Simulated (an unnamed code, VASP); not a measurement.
# LaTiH3: VASP beside the unnamed code

```
La Ti H
1.0
     3.35346    0.00000    0.00000
     0.00000    3.22257    3.09398
     0.00000   -3.22257    3.09398
La Ti H
1 1 3
Direct
  0.50000 0.33664 0.33664
  0.00000 0.85983 0.85983
  0.50000 0.76971 0.06465
  0.50000 0.06465 0.76971
  0.00000 0.57618 0.57618
```

Change from the starting cell: species swapped into the ZrPbO3 type (Amm2, No. 38).

Alike in both runs: task relaxation of cell and atoms; functional PBE; k mesh 12 × 8 × 8; occupations gaussian, width 0.1 eV; no spin polarisation.

```csv
,VASP,unnamed code
version,VASP 6.6.1,unnamed code
potentials or method,"VASP PAW PBE potentials, release 64 (La, Ti_sv, H)","scalar-relativistic, plane waves, PAW"
plane-wave cutoff (eV),600,420
valence electrons in the cell,26,26
```

```tsv
	VASP	unnamed code	unnamed code less VASP
gap on the k mesh at the Fermi level, each at its own relaxed structure (eV)	none	none	-
relaxed volume (Å³/atom)	13.32	13.32	-0.001
relaxed length of the cell vector where the two differ most in proportion (Å)	3.346	3.342	-0.0041
```

A gap of «none» marks a metal or a gap that the smearing closes.

Neither program's run includes spin-orbit coupling.

Time and hardware:

|  | VASP | unnamed code |
| --- | --- | --- |
| wall time | not given | 7.7 min |
| run on | 1 core | 1 thread |
| processor | AMD EPYC 9R45 (Zen 5) | Intel Xeon at 2.5 GHz (Skylake/Cascade Lake) |
| launch command | `mpirun -np 1 vasp_std > vasp.out` | `dft run input.yaml --threads 1 --pin off --max-ram 2560MiB --backend cpu --events-out ev --progress --plain --runs-dir out` |

Each time is that of a single run on a shared host, so it is rough. The unnamed code's time covers its whole relaxation, of 5 steps. The unnamed code was a development build. These times show the scale of the cost.
